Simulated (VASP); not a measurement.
# TaN (Fm-3m) in VASP: further runs

The runs below take TaN through single point, relaxation of cell and atoms, with r2SCAN.

Program: VASP 6.6.1. These are calculated values, not measurements. Logs are shortened: lines on timing, memory, paths and dates and some standing lists are left out, and cuts for length are marked.

**1. The cell of the first run**

The structure is cubic, space group Fm-3m (No. 225). Conventional cell: a = 4.464 Å, b = 4.464 Å, c = 4.464 Å, α = 90.00°, β = 90.00°, γ = 90.00°. Ta (site symmetry m-3m) has 6 N at 2.23 Å within 3.0 Å. N (site symmetry m-3m) has 6 Ta at 2.23 Å within 3.0 Å.

**2. Single point, r2SCAN**

POSCAR reads:

```
TaN
1.0
    0.0000000000      2.2321080172      2.2321080172
    2.2321080172      0.0000000000      2.2321080172
    2.2321080172      2.2321080172      0.0000000000
Ta N
1 1
Direct
    0.0000000000      0.0000000000      0.0000000000
    0.5000000000      0.5000000000      0.5000000000
```

INCAR.step1 reads:

```
ALGO = Normal
EDIFF = 1E-4
ENCUT = 520
GGA = PE
ISMEAR = 0
LASPH = T
LCHARG = F
LREAL = F
LWAVE = T
NBANDS = 15
NELM = 80
PREC = Accurate
SIGMA = 0.1
```

INCAR.step2 reads:

```
ALGO = Normal
EDIFF = 1E-7
ENCUT = 520
ISIF = 2
ISMEAR = 0
ISTART = 1
LASPH = T
LCHARG = F
LMIXTAU = T
LREAL = F
LWAVE = F
METAGGA = R2SCAN
NBANDS = 15
NELM = 80
PREC = Accurate
SIGMA = 0.1
```

KPOINTS reads:

```
k-points
0
Gamma
  8 8 8
```

Potentials or basis: VASP PAW PBE potentials, release 64 (Ta_pv, N).

Run with:

```bash
$ cat potpaw_PBE.64/Ta_pv/POTCAR potpaw_PBE.64/N/POTCAR > POTCAR
$ cp INCAR.step1 INCAR
$ mpirun -np 1 vasp_std > vasp.out
$ cp INCAR.step2 INCAR
$ mpirun -np 1 vasp_std > vasp.out
```

OUTCAR:

```text
EDIFF = 1E-7
   ENCUT = 520
   ISIF = 2
   ISMEAR = 0
   ISTART = 1
   LASPH = T
   LREAL = F
   METAGGA = R2SCAN
   NELM = 80
   PREC = Accurate

 ion  position               nearest neighbor table
   1  0.000  0.000  0.000-   2 2.23   2 2.23   2 2.23   2 2.23   2 2.23   2 2.23
   2  0.500  0.500  0.500-   1 2.23   1 2.23   1 2.23   1 2.23   1 2.23   1 2.23

  LATTYP: Found a face centered cubic cell.
 ALAT       =     4.4642160344

  Lattice vectors:

 A1 = (   0.0000000000,   2.2321080172,   2.2321080172)
 A2 = (   2.2321080172,   0.0000000000,   2.2321080172)
 A3 = (   2.2321080172,   2.2321080172,   0.0000000000)

Analysis of symmetry for initial positions (statically):
=====================================================================
 Subroutine PRICEL returns:
 Original cell was already a primitive cell.

 Routine SETGRP: Setting up the symmetry group for a
 face centered cubic supercell.

 Subroutine GETGRP returns: Found 48 space group operations
 (whereof 48 operations were pure point group operations)
 out of a pool of 48 trial point group operations.

The static configuration has the point symmetry O_h .

Analysis of symmetry for dynamics (positions and initial velocities):
=====================================================================
 Subroutine PRICEL returns:
 Original cell was already a primitive cell.

 Routine SETGRP: Setting up the symmetry group for a
 face centered cubic supercell.

 Subroutine GETGRP returns: Found 48 space group operations
 (whereof 48 operations were pure point group operations)
 out of a pool of 48 trial point group operations.

The dynamic configuration has the point symmetry O_h .

 Subroutine INISYM returns: Found 48 space group operations
 (whereof 48 operations are pure point group operations),
 and found     1 'primitive' translations

----------------------------------------------------------------------------------------

                                     Primitive cell

  volume of cell :      22.2421

  direct lattice vectors                    reciprocal lattice vectors
     0.000000000  2.232108017  2.232108017    -0.224003496  0.224003496  0.224003496
     2.232108017  0.000000000  2.232108017     0.224003496 -0.224003496  0.224003496
     2.232108017  2.232108017  0.000000000     0.224003496  0.224003496 -0.224003496

  length of vectors
     3.156677431  3.156677431  3.156677431     0.387985437  0.387985437  0.387985437

  position of ions in fractional coordinates (direct lattice)
     0.000000000  0.000000000  0.000000000
     0.500000000  0.500000000  0.500000000

  ion indices of the primitive-cell ions
   primitive index   ion index
                 1           1
                 2           2

----------------------------------------------------------------------------------------

 KPOINTS: k-points

Automatic generation of k-mesh.
 Grid dimensions read from file:
 generate k-points for:    8    8    8

 Generating k-lattice:

  Cartesian coordinates                     Fractional coordinates (reciprocal lattice)
    -0.028000437  0.028000437  0.028000437     0.125000000  0.000000000  0.000000000
     0.028000437 -0.028000437  0.028000437     0.000000000  0.125000000  0.000000000
     0.028000437  0.028000437 -0.028000437     0.000000000  0.000000000  0.125000000

  Length of vectors
     0.048498180  0.048498180  0.048498180

  Shift w.r.t. Gamma in fractional coordinates (k-lattice)
     0.000000000  0.000000000  0.000000000

 Subroutine IBZKPT returns following result:
 ===========================================

 Found     29 irreducible k-points:

 Following reciprocal coordinates:
            Coordinates               Weight
  0.000000  0.000000  0.000000      1.000000
  0.125000  0.000000  0.000000      8.000000
  0.250000  0.000000  0.000000      8.000000
  0.375000  0.000000  0.000000      8.000000
  0.500000  0.000000  0.000000      4.000000
  0.125000  0.125000  0.000000      6.000000
[... 16 lines left out ...]
  0.500000  0.250000  0.125000     48.000000
 -0.375000  0.250000  0.125000     24.000000
 [... further k-points ...]
   k-points           NKPTS =     29   k-points in BZ     NKDIM =     29   number of bands    NBANDS=     15
   number of dos      NEDOS =    301   number of ions     NIONS =      2
   total plane-waves  NPLWV =  13824
   dimension x,y,z NGX =    24 NGY =   24 NGZ =   24
   dimension x,y,z NGXF=    48 NGYF=   48 NGZF=   48
   ions per type =               1   1
   NGX,Y,Z   is equivalent  to a cutoff of  12.64, 12.64, 12.64 a.u.
   NGXF,Y,Z  is equivalent  to a cutoff of  25.28, 25.28, 25.28 a.u.
 SYSTEM =  unknown system
   PREC   = accura    normal or accurate (medium, high low for compatibility)
   ISTART =      1    job   : 0-new  1-cont  2-samecut
   ICHARG =      0    charge: 1-file 2-atom 10-const
   ISPIN  =      1    spin polarized calculation?
   LNONCOLLINEAR =      F non collinear calculations
   LSORBIT =      F    spin-orbit coupling
   LASPH  =      T    aspherical Exc in radial PAW
   ENCUT  =  520.0 eV  38.22 Ry    6.18 a.u.   5.87  5.87  5.87*2*pi/ulx,y,z
   NELM   =     80;   NELMIN=  2; NELMDL=  0     # of ELM steps
   EDIFF  = 0.1E-06   stopping-criterion for ELM
   LREAL  =      F    real-space projection
   EDIFFG = 0.1E-05   stopping-criterion for IOM
   NSW    =      0    number of steps for IOM
   IBRION =     -1    ionic relax: 0-MD 1-quasi-New 2-CG
   NFREE  =      0    steps in history (QN), initial steepest desc. (CG)
   ISIF   =      2    stress and relaxation
   ISYM   =      2    0-nonsym 1-usesym 2-fastsym
   POTIM  = 0.5000    time-step for ionic-motion
   TEBEG  =    0.0;   TEEND  =   0.0 temperature during run
   PSTRESS=    0.0 pullay stress
   NELECT =      16.0000    total number of electrons
   NUPDOWN=      -1.0000    fix difference up-down
   EMIN   =  10.00;   EMAX   =-10.00  energy-range for DOS
   EFERMI =   0.00;   METHOD = LEGACY
   ISMEAR =     0;   SIGMA  =   0.10  broadening in eV -4-tet -1-fermi 0-gaus
   EFERMI_NEDOS =   21; number of points for ismear=-14 and -15
   IALGO  =     38    algorithm
   IMIX   =      4    mixing-type and parameters
     AMIX     =   0.40;   BMIX     =  1.00
     AMIX_MAG =   1.60;   BMIX_MAG =  1.00
  volume/ion in A,a.u.               =      11.12        75.05
  Fermi-wavevector in a.u.,A,eV,Ry     =   1.466863  2.771970 29.275489  2.151688
  Thomas-Fermi vector in A             =   2.582550
   LORBIT       =      0    0 simple, 1 ext, 2 COOP (PROOUT), +10 PAW based schemes
   METAGGA = R2SCAN    functional components
   LHFCALC =     F    Hartree Fock is set to
   AEXX    =    0.0000 exact exchange contribution
   IVDW    =     0    specifies the selected vdW correction
   LEPSILON=     F    determine dielectric tensor
   LRPA    =     F    only Hartree local field effects (RPA)
 non-spin polarized calculation
 Gauss-broadening in eV      SIGMA  =   0.10
  energy-cutoff  :      520.00
  volume of cell :       22.24
 maximum number of plane-waves:       610
   NGX = 11   NGY = 11   NGZ = 11

 number of electron      16.0000001 magnetization

 Free energy of the ion-electron system (eV)
  ---------------------------------------------------
  ext. energy  EPLUGINS =         0.00000000
  ---------------------------------------------------
  free energy    TOTEN  =       -59.56791733 eV

  energy without entropy =      -59.56484513  energy(sigma->0) =      -59.56638123

 E-fermi :   9.1648     XC(G=0): -14.1637

 val. band max:        9.0891140940   @ k =  -0.2500   0.3750   0.1250
 cond. band min:       9.2374174758   @ k =   0.0000   0.0000   0.0000
 fundamental gap:      0.1483033818
 Fermi energy:         9.1648267665

 k-point     1 :       0.0000    0.0000    0.0000
  band No.  band energies     occupation
      1     -28.1219      2.00000
      2     -28.1219      2.00000
      3     -28.1219      2.00000
      4     -10.5225      2.00000
      5       5.1020      2.00000
      6       5.1020      2.00000
      7       5.1020      2.00000
      8       7.0622      2.00000
      9       7.0622      2.00000
     10       7.0622      2.00000
     11       9.2374      0.30461
     12       9.2374      0.30461
     13      10.5127      0.00000
     14      18.5660      0.00000
     15      19.1014      0.00000

 k-point     2 :       0.1250    0.0000    0.0000
  band No.  band energies     occupation
      1     -28.2371      2.00000
      2     -28.1324      2.00000
      3     -28.1324      2.00000
      4     -10.1812      2.00000
      5       3.5805      2.00000
      6       4.1139      2.00000
      7       4.1139      2.00000
      8       7.5691      2.00000
      9       7.5691      2.00000
     10       7.5914      2.00000
     11      10.5210      0.00000
     12      10.5210      0.00000
     13      11.5902      0.00000
     14      18.5659      0.00000
     15      20.1478      0.00000

 k-point     3 :       0.2500    0.0000    0.0000
  band No.  band energies     occupation
      1     -28.5051      2.00000
      2     -28.1577      2.00000
      3     -28.1577      2.00000
      4      -9.3010      2.00000
      5       1.2897      2.00000
      6       2.7227      2.00000
      7       2.7227      2.00000
      8       8.3655      2.00000
      9       8.7197      2.00000
     10       8.7197      2.00000
     11      12.9610      0.00000
     12      12.9610      0.00000
     13      13.4787      0.00000
     14      18.5649      0.00000
     15      21.7067      0.00000
[... 343 lines left out ...]
 k-point    23 :       0.5000    0.2500    0.1250
  band No.  band energies     occupation
      1     -28.6886      2.00000
      2     -28.3607      2.00000
      3     -28.2341      2.00000
      4      -8.4823      2.00000
      5       0.0476      2.00000
      6       1.9261      2.00000
      7       2.3554      2.00000
      8       7.9930      2.00000
      9      10.9339      0.00000
     10      11.1472      0.00000
     11      12.6395      0.00000
     12      15.1069      0.00000
     13      17.2847      0.00000
     14      18.5573      0.00000
     15      19.9758      0.00000

 k-point    24 :      -0.3750    0.2500    0.1250
  band No.  band energies     occupation
      1     -28.7460      2.00000
      2     -28.3789      2.00000
      3     -28.2564      2.00000
      4      -8.2708      2.00000
      5      -0.1643      2.00000
      6       1.8439      2.00000
      7       1.9627      2.00000
      8       9.3181      0.03024
      9       9.7541      0.00000
     10      11.5728      0.00000
     11      14.0721      0.00000
     12      15.3113      0.00000
     13      17.5238      0.00000
     14      18.5511      0.00000
     15      19.5175      0.00000

 [... further k-points ...]
[... 5 lines left out ...]
  --------------------------------------------------------------------------------------
  -------------------------------------------------------------------------------------
  Total       -1.7775089     -1.7775089     -1.7775089      0.0000000      0.0000000      0.0000000
  in kB     -128.0403166   -128.0403166   -128.0403166      0.0000000      0.0000000      0.0000000
  external PRESSURE =    -128.0403166 kB  Pullay stress =       0.0000000 kB

 VOLUME and BASIS-vectors are now :
 -----------------------------------------------------------------------------
  energy-cutoff  :      520.00
  volume of cell :       22.24
      direct lattice vectors                 reciprocal lattice vectors
     0.000000000  2.232108017  2.232108017    -0.224003496  0.224003496  0.224003496
     2.232108017  0.000000000  2.232108017     0.224003496 -0.224003496  0.224003496
     2.232108017  2.232108017  0.000000000     0.224003496  0.224003496 -0.224003496

 POSITION                                       TOTAL-FORCE (eV/Angst)
 -----------------------------------------------------------------------------------
      0.00000      0.00000      0.00000         0.000000      0.000000      0.000000
      2.23211      2.23211      2.23211        -0.000000     -0.000000     -0.000000
 -----------------------------------------------------------------------------------
    total drift:                                0.000000     -0.000000     -0.000000

  FREE ENERGIE OF THE ION-ELECTRON SYSTEM (eV)
  ---------------------------------------------------
  free  energy   TOTEN  =       -59.5679173290 eV

  energy  without entropy=      -59.5648451288  energy(sigma->0) =      -59.56638123
```

Wall time 15 s (1 thread of Intel Xeon 6975P-C (Granite Rapids), shared host); peak memory 0.15 GiB.

Results:

```
Free energy            : -59.5679 eV
Pressure               : -12.8 GPa
Band gap on the k mesh : zero (band 8 reaches 10.89 eV, above the bottom of band 9 at 7.06 eV)
```

Levels at points of the mesh, in eV from the Fermi level:
```csv
k point,band 4,band 5,band 6,band 7,band 8,band 9,band 10,band 11,band 12,band 13
"(0.00, 0.00, 0.00)",-19.69,-4.06,-4.06,-4.06,-2.10,-2.10,-2.10,0.07,0.07,1.35
"(0.50, 0.00, 0.00)",-16.94,-10.50,-7.71,-7.71,1.73,1.73,1.87,3.90,7.30,7.30
"(0.50, 0.50, 0.00)",-18.48,-7.03,-5.35,-4.94,-4.94,2.02,3.24,3.24,4.20,6.80
```

Caveat: the PAW data sets were made with another functional, which shifts forces and pressure a little; spin-orbit coupling is left out, which moves the levels of the heavy elements.

(Part 1 of 3 ends here.)
